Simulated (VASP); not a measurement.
# Zn (Fm-3m) in VASP: further runs

The runs below take Zn through electric field gradients, with PBE.

Program: VASP 6.6.1. These are calculated values, not measurements. Logs are shortened: lines on timing, memory, paths and dates and some standing lists are left out, and cuts for length are marked.

**1. The cell of the first run**

The structure is cubic, space group Fm-3m (No. 225). The conventional cell has a = 3.960 Å, b = 3.960 Å, c = 3.960 Å, α = 90.00°, β = 90.00°, γ = 90.00°. Zn (site symmetry m-3m) has 12 Zn at 2.80 Å within 3.7 Å.

This isn't the form of Zn at room conditions, which is hcp.

**2. Electric field gradients, PBE (15.52 Å³/atom)**

Contents of INCAR:

```
SYSTEM = Zn
PREC = Accurate ; ENCUT = 400
EDIFF = 1E-8 ; ISMEAR = -1
SIGMA = 0.05 ; LREAL = .False.
LASPH = .True. ; NELM = 120
ALGO = Normal ; ISIF = 2
LWAVE = .False. ; LCHARG = .False.
GGA = PE ; LEFG = .True.
NBANDS = 12 ; GGA_COMPAT = .False.
```

Contents of KPOINTS:

```
Automatic mesh
0
Gamma
  15 15 15
  0 0 0
```

Contents of POSCAR:

```
Zn
1.0
    0.0000000000      1.9798742040      1.9798742040
    1.9798742040      0.0000000000      1.9798742040
    1.9798742040      1.9798742040      0.0000000000
Zn
1
Direct
    0.0000000000      0.0000000000      0.0000000000
```

Potentials or basis: VASP PAW PBE potentials, release 64 (Zn).

Launch:

```bash
cat potpaw_PBE.64/Zn/POTCAR > POTCAR
mpirun -np 1 vasp_std > vasp.out
```

OUTCAR:

```text
SYSTEM = Zn
   PREC = Accurate
   ENCUT = 400
   EDIFF = 1E-8
   ISMEAR = -1
   LREAL = .False.
   LASPH = .True.
   NELM = 120
   ISIF = 2
   GGA = PE

 ion  position               nearest neighbor table
   1  0.000  0.000  0.000-

  LATTYP: Found a face centered cubic cell.
 ALAT       =     3.9597484080

  Lattice vectors:

 A1 = (   0.0000000000,   1.9798742040,   1.9798742040)
 A2 = (   1.9798742040,   0.0000000000,   1.9798742040)
 A3 = (   1.9798742040,   1.9798742040,   0.0000000000)

Analysis of symmetry for initial positions (statically):
=====================================================================
 Subroutine PRICEL returns:
 Original cell was already a primitive cell.

 Routine SETGRP: Setting up the symmetry group for a
 face centered cubic supercell.

 Subroutine GETGRP returns: Found 48 space group operations
 (whereof 48 operations were pure point group operations)
 out of a pool of 48 trial point group operations.

The static configuration has the point symmetry O_h .

Analysis of symmetry for dynamics (positions and initial velocities):
=====================================================================
 Subroutine PRICEL returns:
 Original cell was already a primitive cell.

 Routine SETGRP: Setting up the symmetry group for a
 face centered cubic supercell.

 Subroutine GETGRP returns: Found 48 space group operations
 (whereof 48 operations were pure point group operations)
 out of a pool of 48 trial point group operations.

The dynamic configuration has the point symmetry O_h .

 Subroutine INISYM returns: Found 48 space group operations
 (whereof 48 operations are pure point group operations),
 and found     1 'primitive' translations

----------------------------------------------------------------------------------------

                                     Primitive cell

  volume of cell :      15.5218

  direct lattice vectors                    reciprocal lattice vectors
     0.000000000  1.979874204  1.979874204    -0.252541297  0.252541297  0.252541297
     1.979874204  0.000000000  1.979874204     0.252541297 -0.252541297  0.252541297
     1.979874204  1.979874204  0.000000000     0.252541297  0.252541297 -0.252541297

  length of vectors
     2.799964951  2.799964951  2.799964951     0.437414358  0.437414358  0.437414358

  position of ions in fractional coordinates (direct lattice)
     0.000000000  0.000000000  0.000000000

  ion indices of the primitive-cell ions
   primitive index   ion index
                 1           1

----------------------------------------------------------------------------------------

 KPOINTS: Automatic mesh

Automatic generation of k-mesh.
 Grid dimensions read from file:
 generate k-points for:   15   15   15

 Generating k-lattice:

  Cartesian coordinates                     Fractional coordinates (reciprocal lattice)
    -0.016836086  0.016836086  0.016836086     0.066666667  0.000000000  0.000000000
     0.016836086 -0.016836086  0.016836086     0.000000000  0.066666667  0.000000000
     0.016836086  0.016836086 -0.016836086     0.000000000  0.000000000  0.066666667

  Length of vectors
     0.029160957  0.029160957  0.029160957

  Shift w.r.t. Gamma in fractional coordinates (k-lattice)
     0.000000000  0.000000000  0.000000000

 Subroutine IBZKPT returns following result:
 ===========================================

 Found    120 irreducible k-points:

 Following reciprocal coordinates:
            Coordinates               Weight
  0.000000  0.000000  0.000000      1.000000
  0.066667  0.000000  0.000000      8.000000
  0.133333  0.000000  0.000000      8.000000
  0.200000  0.000000  0.000000      8.000000
  0.266667  0.000000  0.000000      8.000000
  0.333333  0.000000  0.000000      8.000000
[... 16 lines left out ...]
  0.133333  0.133333  0.000000      6.000000
  0.200000  0.133333  0.000000     24.000000
 [... further k-points ...]
   k-points           NKPTS =    120   k-points in BZ     NKDIM =    120   number of bands    NBANDS=     12
   number of dos      NEDOS =    301   number of ions     NIONS =      1
   total plane-waves  NPLWV =   5832
   dimension x,y,z NGX =    18 NGY =   18 NGZ =   18
   dimension x,y,z NGXF=    36 NGYF=   36 NGZF=   36
   ions per type =               1
   NGX,Y,Z   is equivalent  to a cutoff of  10.69, 10.69, 10.69 a.u.
   NGXF,Y,Z  is equivalent  to a cutoff of  21.37, 21.37, 21.37 a.u.
 SYSTEM =  Zn
   PREC   = accura    normal or accurate (medium, high low for compatibility)
   ISTART =      0    job   : 0-new  1-cont  2-samecut
   ICHARG =      2    charge: 1-file 2-atom 10-const
   ISPIN  =      1    spin polarized calculation?
   LNONCOLLINEAR =      F non collinear calculations
   LSORBIT =      F    spin-orbit coupling
   LASPH  =      T    aspherical Exc in radial PAW
   ENCUT  =  400.0 eV  29.40 Ry    5.42 a.u.   4.57  4.57  4.57*2*pi/ulx,y,z
   NELM   =    120;   NELMIN=  2; NELMDL= -5     # of ELM steps
   EDIFF  = 0.1E-07   stopping-criterion for ELM
   LREAL  =      F    real-space projection
   EDIFFG = 0.1E-06   stopping-criterion for IOM
   NSW    =      0    number of steps for IOM
   IBRION =     -1    ionic relax: 0-MD 1-quasi-New 2-CG
   NFREE  =      0    steps in history (QN), initial steepest desc. (CG)
   ISIF   =      2    stress and relaxation
   ISYM   =      2    0-nonsym 1-usesym 2-fastsym
   POTIM  = 0.5000    time-step for ionic-motion
   TEBEG  =    0.0;   TEEND  =   0.0 temperature during run
   PSTRESS=    0.0 pullay stress
   NELECT =      12.0000    total number of electrons
   NUPDOWN=      -1.0000    fix difference up-down
   EMIN   =  10.00;   EMAX   =-10.00  energy-range for DOS
   EFERMI =   0.00;   METHOD = LEGACY
   ISMEAR =    -1;   SIGMA  =   0.05  broadening in eV -4-tet -1-fermi 0-gaus
   EFERMI_NEDOS =   21; number of points for ismear=-14 and -15
   IALGO  =     38    algorithm
   IMIX   =      4    mixing-type and parameters
     AMIX     =   0.40;   BMIX     =  1.00
     AMIX_MAG =   1.60;   BMIX_MAG =  1.00
  volume/ion in A,a.u.               =      15.52       104.75
  Fermi-wavevector in a.u.,A,eV,Ry     =   1.502522  2.839356 30.716157  2.257574
  Thomas-Fermi vector in A             =   2.613752
   LORBIT       =      0    0 simple, 1 ext, 2 COOP (PROOUT), +10 PAW based schemes
   GGA     = PE    functional components
   LHFCALC =     F    Hartree Fock is set to
   AEXX    =    0.0000 exact exchange contribution
   IVDW    =     0    specifies the selected vdW correction
   LEPSILON=     F    determine dielectric tensor
   LRPA    =     F    only Hartree local field effects (RPA)
 non-spin polarized calculation
  energy-cutoff  :      400.00
  volume of cell :       15.52
 maximum number of plane-waves:       295
   NGX =  9   NGY =  9   NGZ =  9

 number of electron      12.0000005 magnetization

 Free energy of the ion-electron system (eV)
  ---------------------------------------------------
  ext. energy  EPLUGINS =         0.00000000
  ---------------------------------------------------
  free energy    TOTEN  =        -1.08306692 eV

  energy without entropy =       -1.08075673  energy(sigma->0) =       -1.08191182

 E-fermi :   2.8802     XC(G=0): -11.4574

 val. band max:        2.8224143129   @ k =   0.4667   0.0667   0.0000
 cond. band min:       2.9647147689   @ k =  -0.4667   0.2000   0.0000
 fundamental gap:      0.1423004560
 Fermi energy:         2.8801922037

 k-point     1 :       0.0000    0.0000    0.0000
  band No.  band energies     occupation
      1      -7.2509      2.00000
      2      -4.6376      2.00000
      3      -4.6376      2.00000
      4      -4.6376      2.00000
      5      -4.2746      2.00000
      6      -4.2746      2.00000
      7      20.8718      0.00000
      8      20.8718      0.00000
      9      20.8718      0.00000
     10      21.6432      0.00000
     11      23.6858      0.00000
     12      23.6858      0.00000

 k-point     2 :       0.0667    0.0000    0.0000
  band No.  band energies     occupation
      1      -7.1189      2.00000
      2      -4.6482      2.00000
      3      -4.6230      2.00000
      4      -4.6230      2.00000
      5      -4.2787      2.00000
      6      -4.2787      2.00000
      7      18.6777      0.00000
      8      20.4612      0.00000
      9      20.4613      0.00000
     10      21.3954      0.00000
     11      24.3185      0.00000
     12      24.3185      0.00000
[... 316 lines left out ...]
 k-point    24 :       0.2000    0.1333    0.0000
  band No.  band energies     occupation
      1      -6.1180      2.00000
      2      -4.7778      2.00000
      3      -4.5021      2.00000
      4      -4.4909      2.00000
      5      -4.3326      2.00000
      6      -4.2070      2.00000
      7      14.7431      0.00000
      8      16.4391      0.00000
      9      18.3570      0.00000
     10      19.9002      0.00000
     11      20.8159      0.00000
     12      27.8861      0.00000

 [... further k-points ...]
[... 5 lines left out ...]
  --------------------------------------------------------------------------------------
  -------------------------------------------------------------------------------------
  Total       -0.1883818     -0.1883818     -0.1883818      0.0000000      0.0000000      0.0000000
  in kB      -19.4449413    -19.4449413    -19.4449413      0.0000000      0.0000000      0.0000000
  external PRESSURE =     -19.4449413 kB  Pullay stress =       0.0000000 kB

 VOLUME and BASIS-vectors are now :
 -----------------------------------------------------------------------------
  energy-cutoff  :      400.00
  volume of cell :       15.52
      direct lattice vectors                 reciprocal lattice vectors
     0.000000000  1.979874204  1.979874204    -0.252541297  0.252541297  0.252541297
     1.979874204  0.000000000  1.979874204     0.252541297 -0.252541297  0.252541297
     1.979874204  1.979874204  0.000000000     0.252541297  0.252541297 -0.252541297

 POSITION                                       TOTAL-FORCE (eV/Angst)
 -----------------------------------------------------------------------------------
      0.00000      0.00000      0.00000         0.000000      0.000000      0.000000
 -----------------------------------------------------------------------------------
    total drift:                                0.000000     -0.000000      0.000000

  FREE ENERGIE OF THE ION-ELECTRON SYSTEM (eV)
  ---------------------------------------------------
  free  energy   TOTEN  =        -1.0830669202 eV

  energy  without entropy=       -1.0807567265  energy(sigma->0) =       -1.08191182

 Electric field gradients (V/A^2)
---------------------------------------------------------------------
 ion       V_xx      V_yy      V_zz      V_xy      V_xz      V_yz
---------------------------------------------------------------------
   1      -0.000    -0.000    -0.000     0.003     0.003     0.003
---------------------------------------------------------------------

 Electric field gradients after diagonalization (V/A^2)
 (convention: |V_zz| > |V_xx| > |V_yy|)
----------------------------------------------------------------------
 ion       V_xx      V_yy      V_zz     asymmetry (V_yy - V_xx)/ V_zz
----------------------------------------------------------------------
   1      -0.003    -0.003     0.005       0.000
----------------------------------------------------------------------

           NMR quadrupolar parameters

 Cq : quadrupolar parameter    Cq=e*Q*V_zz/h
 eta: asymmetry parameters     (V_yy - V_xx)/ V_zz
 Q  : nuclear electric quadrupole moment in mb (millibarn)
----------------------------------------------------------------------
 ion       Cq(MHz)       eta       Q (mb)
----------------------------------------------------------------------
   1       0.000       0.000       1.000
----------------------------------------------------------------------
```

Run time: 13 s. Hardware: 1 thread of Intel Xeon (Emerald Rapids), shared host; peak memory 0.12 GiB.

Results:

* Free energy: -1.0831 eV
* Pressure: -1.9 GPa
* Band gap on the k mesh: zero (bands 6 and 7 overlap by 3.04 eV)
* Largest electric field gradient by atom: under 0.05 V/Å² on every atom

[end of part 1 of 2]

The gap in the log of VASP goes by the Fermi energy; the results here count the filled bands.